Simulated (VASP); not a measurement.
# Bi (P6_3/mmc) in VASP: relaxation of cell and atoms with PBE

Aim: the relaxation of cell and atoms of Bi with PBE.

Everything below comes from runs of VASP 6.6.1. Logs are shortened: lines on timing, memory, paths and dates and some standing lists are left out, and cuts for length are marked.

## (1) The cell of the first run

The structure is hexagonal, space group P6_3/mmc (No. 194). Conventional cell: a = 3.511 Å, b = 3.511 Å, c = 11.753 Å, α = 90.00°, β = 90.00°, γ = 120.00°. Within 4.6 Å of Bi (site symmetry -3m) lie 12 Bi at 3.51 to 3.57 Å. Bi (site symmetry -6m2) has 12 Bi at 3.51 to 3.57 Å within 4.6 Å.

This isn't the form of Bi at room conditions, which is rhombohedral.

## (2) Relaxation of cell and atoms, PBE

INCAR reads:

```
PREC = Accurate
ENCUT = 600
EDIFF = 1E-6
ISMEAR = 0
SIGMA = 0.1
LREAL = False
LASPH = True
NELM = 100
ALGO = Fast
ISIF = 3
LWAVE = False
LCHARG = False
GGA = PE
IBRION = 2
NSW = 80
EDIFFG = -0.01
```

KPOINTS reads:

```
Automatic mesh
0
Gamma
  12 12 4
```

POSCAR reads:

```
Bi
1.0
    3.5108910958      0.0000000000      0.0000000000
   -1.7554455479      3.0405208789      0.0000000000
    0.0000000000      0.0000000000     11.7529016065
Bi
4
Direct
    0.0000000000      0.0000000000      0.0000000000
    0.3333333333      0.6666666667      0.2500000000
    0.0000000000      0.0000000000      0.5000000000
    0.6666666667      0.3333333333      0.7500000000
```

Potentials or basis: VASP PAW PBE potentials, release 64 (Bi_d).

The run is started by

```console
$ cat potpaw_PBE.64/Bi_d/POTCAR > POTCAR
$ mpirun -np 1 vasp_std > vasp.out
```

OUTCAR:

```text
PREC = Accurate
   ENCUT = 600
   EDIFF = 1E-6
   ISMEAR = 0
   LREAL = False
   LASPH = True
   NELM = 100
   ISIF = 3
   GGA = PE
   IBRION = 2
   NSW = 80
   EDIFFG = -0.01

 ion  position               nearest neighbor table
   1  0.000  0.000  0.000-   2 3.57   4 3.57   4 3.57   2 3.57   4 3.57   2 3.57
   2  0.333  0.667  0.250-   1 3.57   3 3.57   1 3.57   3 3.57   1 3.57   3 3.57
   3  0.000  0.000  0.500-   2 3.57   4 3.57   4 3.57   2 3.57   4 3.57   2 3.57
   4  0.667  0.333  0.750-   1 3.57   3 3.57   1 3.57   3 3.57   1 3.57   3 3.57

  LATTYP: Found a hexagonal cell.
 ALAT       =     3.5108910958
 C/A-ratio  =     3.3475551607

  Lattice vectors:

 A1 = (   3.5108910958,   0.0000000000,   0.0000000000)
 A2 = (  -1.7554455479,   3.0405208789,   0.0000000000)
 A3 = (   0.0000000000,   0.0000000000,  11.7529016065)

Analysis of symmetry for initial positions (statically):
=====================================================================
 Subroutine PRICEL returns:
 Original cell was already a primitive cell.

 Routine SETGRP: Setting up the symmetry group for a
 hexagonal supercell.

 Subroutine GETGRP returns: Found 24 space group operations
 (whereof 12 operations were pure point group operations)
 out of a pool of 24 trial point group operations.

The static configuration has the point symmetry D_3d.
 The point group associated with its full space group is D_6h.

Analysis of symmetry for dynamics (positions and initial velocities):
=====================================================================
 Subroutine PRICEL returns:
 Original cell was already a primitive cell.

 Routine SETGRP: Setting up the symmetry group for a
 hexagonal supercell.

 Subroutine GETGRP returns: Found 24 space group operations
 (whereof 12 operations were pure point group operations)
 out of a pool of 24 trial point group operations.

The dynamic configuration has the point symmetry D_3d.
 The point group associated with its full space group is D_6h.

 Subroutine INISYM returns: Found 24 space group operations
 (whereof 12 operations are pure point group operations),
 and found     1 'primitive' translations

----------------------------------------------------------------------------------------

                                     Primitive cell

  volume of cell :     125.4615

  direct lattice vectors                    reciprocal lattice vectors
     3.510891096  0.000000000  0.000000000     0.284827975  0.164445508  0.000000000
    -1.755445548  3.040520879  0.000000000     0.000000000  0.328891016  0.000000000
     0.000000000  0.000000000 11.752901607     0.000000000  0.000000000  0.085085372

  length of vectors
     3.510891096  3.510891096 11.752901607     0.328891016  0.328891016  0.085085372

  position of ions in fractional coordinates (direct lattice)
     0.000000000  0.000000000  0.000000000
     0.333333333  0.666666667  0.250000000
     0.000000000  0.000000000  0.500000000
     0.666666667  0.333333333  0.750000000

  ion indices of the primitive-cell ions
   primitive index   ion index
                 1           1
                 2           2
                 3           3
                 4           4

----------------------------------------------------------------------------------------

 KPOINTS: Automatic mesh

Automatic generation of k-mesh.
 Grid dimensions read from file:
 generate k-points for:   12   12    4

 Generating k-lattice:

  Cartesian coordinates                     Fractional coordinates (reciprocal lattice)
     0.023735665  0.013703792  0.000000000     0.083333333  0.000000000  0.000000000
     0.000000000  0.027407585  0.000000000     0.000000000  0.083333333  0.000000000
     0.000000000  0.000000000  0.021271343     0.000000000  0.000000000  0.250000000

  Length of vectors
     0.027407585  0.027407585  0.021271343

  Shift w.r.t. Gamma in fractional coordinates (k-lattice)
     0.000000000  0.000000000  0.000000000

 Subroutine IBZKPT returns following result:
 ===========================================

 Found     57 irreducible k-points:

 Following reciprocal coordinates:
            Coordinates               Weight
  0.000000  0.000000  0.000000      1.000000
  0.083333 -0.000000  0.000000      6.000000
  0.166667 -0.000000  0.000000      6.000000
  0.250000 -0.000000  0.000000      6.000000
  0.333333 -0.000000  0.000000      6.000000
  0.416667 -0.000000  0.000000      6.000000
[... 16 lines left out ...]
  0.250000 -0.000000  0.250000     12.000000
  0.333333 -0.000000  0.250000     12.000000
 [... further k-points ...]
   k-points           NKPTS =     57   k-points in BZ     NKDIM =     57   number of bands    NBANDS=     36
   number of dos      NEDOS =    301   number of ions     NIONS =      4
   total plane-waves  NPLWV =  75264
   dimension x,y,z NGX =    28 NGY =   28 NGZ =   96
   dimension x,y,z NGXF=    56 NGYF=   56 NGZF=  192
   ions per type =               4
   NGX,Y,Z   is equivalent  to a cutoff of  13.26, 13.26, 13.58 a.u.
   NGXF,Y,Z  is equivalent  to a cutoff of  26.52, 26.52, 27.16 a.u.
 SYSTEM =  unknown system
   PREC   = accura    normal or accurate (medium, high low for compatibility)
   ISTART =      0    job   : 0-new  1-cont  2-samecut
   ICHARG =      2    charge: 1-file 2-atom 10-const
   ISPIN  =      1    spin polarized calculation?
   LNONCOLLINEAR =      F non collinear calculations
   LSORBIT =      F    spin-orbit coupling
   LASPH  =      T    aspherical Exc in radial PAW
   ENCUT  =  600.0 eV  44.10 Ry    6.64 a.u.   7.01  7.01 23.47*2*pi/ulx,y,z
   NELM   =    100;   NELMIN=  2; NELMDL= -5     # of ELM steps
   EDIFF  = 0.1E-05   stopping-criterion for ELM
   LREAL  =      F    real-space projection
   EDIFFG = -.1E-01   stopping-criterion for IOM
   NSW    =     80    number of steps for IOM
   IBRION =      2    ionic relax: 0-MD 1-quasi-New 2-CG
   NFREE  =      1    steps in history (QN), initial steepest desc. (CG)
   ISIF   =      3    stress and relaxation
   ISYM   =      2    0-nonsym 1-usesym 2-fastsym
   POTIM  = 0.5000    time-step for ionic-motion
   TEBEG  =    0.0;   TEEND  =   0.0 temperature during run
   PSTRESS=    0.0 pullay stress
   NELECT =      60.0000    total number of electrons
   NUPDOWN=      -1.0000    fix difference up-down
   EMIN   =  10.00;   EMAX   =-10.00  energy-range for DOS
   EFERMI =   0.00;   METHOD = LEGACY
   ISMEAR =     0;   SIGMA  =   0.10  broadening in eV -4-tet -1-fermi 0-gaus
   EFERMI_NEDOS =   21; number of points for ismear=-14 and -15
   IALGO  =     68    algorithm
   IMIX   =      4    mixing-type and parameters
     AMIX     =   0.40;   BMIX     =  1.00
     AMIX_MAG =   1.60;   BMIX_MAG =  1.00
  volume/ion in A,a.u.               =      31.37       211.66
  Fermi-wavevector in a.u.,A,eV,Ry     =   1.280231  2.419286 22.299841  1.638992
  Thomas-Fermi vector in A             =   2.412671
   LORBIT       =      0    0 simple, 1 ext, 2 COOP (PROOUT), +10 PAW based schemes
   GGA     = PE    functional components
   LHFCALC =     F    Hartree Fock is set to
   AEXX    =    0.0000 exact exchange contribution
   IVDW    =     0    specifies the selected vdW correction
   LEPSILON=     F    determine dielectric tensor
   LRPA    =     F    only Hartree local field effects (RPA)
 conjugate gradient relaxation of ions
 non-spin polarized calculation
 RMM-DIIS sequential band-by-band and
 Gauss-broadening in eV      SIGMA  =   0.10
  energy-cutoff  :      600.00
  volume of cell :      125.46
 maximum number of plane-waves:      4212
 NGX is ok and might be reduce to    28
   NGX = 13   NGY = 13   NGZ = 47

--------------------------------------- Ionic step        1  -------------------------------------------

 number of electron      59.9999986 magnetization

 Free energy of the ion-electron system (eV)
  ---------------------------------------------------
  ext. energy  EPLUGINS =         0.00000000
  ---------------------------------------------------
  free energy    TOTEN  =       -14.94262902 eV

  energy without entropy =      -14.93142123  energy(sigma->0) =      -14.93702513

------------------------ aborting loop because EDIFF is reached ----------------------------------------

  FORCE on cell =-STRESS in cart. coord.  units (eV):
  Direction    XX          YY          ZZ          XY          YZ          ZX
  --------------------------------------------------------------------------------------
  -------------------------------------------------------------------------------------
  Total        0.3544683      0.3544683      0.3462692      0.0000000     -0.0000000      0.0000000
  in kB        4.5266562      4.5266562      4.4219511      0.0000000     -0.0000000      0.0000000
  external PRESSURE =       4.4917545 kB  Pullay stress =       0.0000000 kB
[... 61 lines left out ...]
  energy  without entropy=      -14.9321058337  energy(sigma->0) =      -14.93786281

--------------------------------------- Ionic step        3  -------------------------------------------

 number of electron      59.9999986 magnetization

 Free energy of the ion-electron system (eV)
  ---------------------------------------------------
  ext. energy  EPLUGINS =         0.00000000
  ---------------------------------------------------
  free energy    TOTEN  =       -14.94403304 eV

  energy without entropy =      -14.93261588  energy(sigma->0) =      -14.93832446

 E-fermi :   7.8038     XC(G=0): -10.2180

 val. band max:        7.7985736211   @ k =   0.4167  -0.0000   0.0000
 cond. band min:       7.8048173162   @ k =   0.1667   0.0833   0.2500
 fundamental gap:      0.0062436951
 Fermi energy:         7.8038248614

 k-point     1 :       0.0000    0.0000    0.0000
  band No.  band energies     occupation
      1     -15.2937      2.00000
      2     -15.2937      2.00000
      3     -15.2929      2.00000
      4     -15.2871      2.00000
      5     -15.2871      2.00000
      6     -15.2856      2.00000
[... 925 lines left out ...]
     35      10.4888      0.00000
     36      11.3800      0.00000

 [... further k-points ...]

------------------------ aborting loop because EDIFF is reached ----------------------------------------

  FORCE on cell =-STRESS in cart. coord.  units (eV):
  Direction    XX          YY          ZZ          XY          YZ          ZX
  --------------------------------------------------------------------------------------
  -------------------------------------------------------------------------------------
  Total       -0.0111902     -0.0111902      0.0298620     -0.0000000     -0.0000000      0.0000000
  in kB       -0.1417350     -0.1417350      0.3782313     -0.0000000     -0.0000000      0.0000000
  external PRESSURE =       0.0315871 kB  Pullay stress =       0.0000000 kB
[... 19 lines left out ...]
  FREE ENERGIE OF THE ION-ELECTRON SYSTEM (eV)
  ---------------------------------------------------
  free  energy   TOTEN  =       -14.9440330398 eV

  energy  without entropy=      -14.9326158772  energy(sigma->0) =      -14.93832446

 reached required accuracy - stopping structural energy minimisation
```

Wall time 20 min (1 thread of Intel Xeon 8259CL, shared host); peak memory 0.42 GiB.

Results:

| Item | Value |
| --- | --- |
| Free energy | -14.9440 eV |
| Relaxed volume | 31.62 Å³/atom |
| Relaxed cell | a = 3.521 Å, b = 3.521 Å, c = 11.785 Å, α = 90.00°, β = 90.00°, γ = 120.00° |
| Space group after relaxing (to 0.1 Å) | P6_3/mmc (No. 194) |
| Energy gained by relaxing | 0.4 meV/atom |
| Ionic steps | 3 |
| Pressure after relaxing | 0.0 GPa |
| Band gap on the k mesh | zero (bands 30 and 31 overlap by 6.37 eV) |

The path:
```
step  energy change (eV)  largest force (eV/Å)  pressure (GPa)  volume (Å³)
   1              0.0000                0.0000            0.45       125.46
   2             -0.0010                0.0000           -0.30       127.06
   3             -0.0014                0.0000            0.00       126.49
```

Final structure:
```
CELL_PARAMETERS angstrom
3.52058 0.00000 0.00000
-1.76029 3.04891 0.00000
0.00000 0.00000 11.78457
ATOMIC_POSITIONS crystal
Bi 0.00000 0.00000 0.00000
Bi 0.33333 0.66667 0.25000
Bi 0.00000 0.00000 0.50000
Bi 0.66667 0.33333 0.75000
```

Levels at points of the mesh, in eV from the Fermi level:
```
           k point  band 26  band 27  band 28  band 29  band 30  band 31  band 32  band 33  band 34  band 35
(0.00, 0.00, 0.00)    -1.31    -1.30     3.53     3.53     4.18     4.18     4.19     4.19     4.54     4.97
(0.50, 0.00, 0.00)    -4.80    -3.85    -3.44    -1.45    -0.74     0.53     1.40     1.62     1.63     2.35
(0.00, 0.00, 0.50)    -4.03     2.07     2.07     3.71     3.71     3.71     3.71     4.72     4.72     4.72
(0.50, 0.00, 0.50)    -4.72    -4.06    -4.06    -0.44    -0.44     0.82     0.82     1.05     1.05     2.69
```

Caveat: spin-orbit coupling is left out, which moves the levels of the heavy elements.
